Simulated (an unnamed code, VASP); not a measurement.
# Se: VASP beside the unnamed code

```
Se
1.0
     4.36620    0.00000    0.00000
    -2.18310    3.78124    0.00000
     0.00000    0.00000    4.95360
Se
3
Cartesian
  0.9841 0.0000 1.6512
  -0.4921 0.8523 3.3024
  1.6910 2.9289 0.0000
```

Alike in both runs: task relaxation of cell and atoms; functional PBE; k mesh 9 × 9 × 8; occupations gaussian, width 0.02 eV; no spin polarisation.

```csv
,VASP,unnamed code
version,VASP 6.6.1,unnamed code
potentials or method,"VASP PAW PBE potentials, release 64 (Se)","scalar-relativistic, plane waves, PAW"
plane-wave cutoff (eV),600,420
valence electrons in the cell,18,48
```

|  | VASP | unnamed code | unnamed code less VASP |
| --- | --- | --- | --- |
| gap on the k mesh at the Fermi level, each at its own relaxed structure (eV) | 1.02 | 1.04 | +0.015 |
| relaxed volume (Å³/atom) | 29.75 | 29.79 | +0.041 |
| relaxed length of the cell vector where the two differ most in proportion (Å) | 4.519 | 4.523 | +0.0037 |

VASP's potentials hold 18 valence electrons a cell and the unnamed code's 48, so a difference there can come from the potentials and not from the codes.

Cost of the runs:

|  | VASP | unnamed code |
| --- | --- | --- |
| wall time | not given | 139 s |
| run on | 1 core | 1 thread |
| processor | Intel Xeon Platinum 8488C (Sapphire Rapids) | Arm Neoverse V2 |
| launch command | `mpirun -np 1 vasp_std > vasp.out` | `dft run input.yaml --threads 1 --pin off --max-ram 3072MiB --backend cpu --events-out ev --progress --plain --runs-dir out` |

Each run was timed once on a shared host, so it is rough. The unnamed code's time covers its whole relaxation, of 7 steps. The unnamed code was a development build.
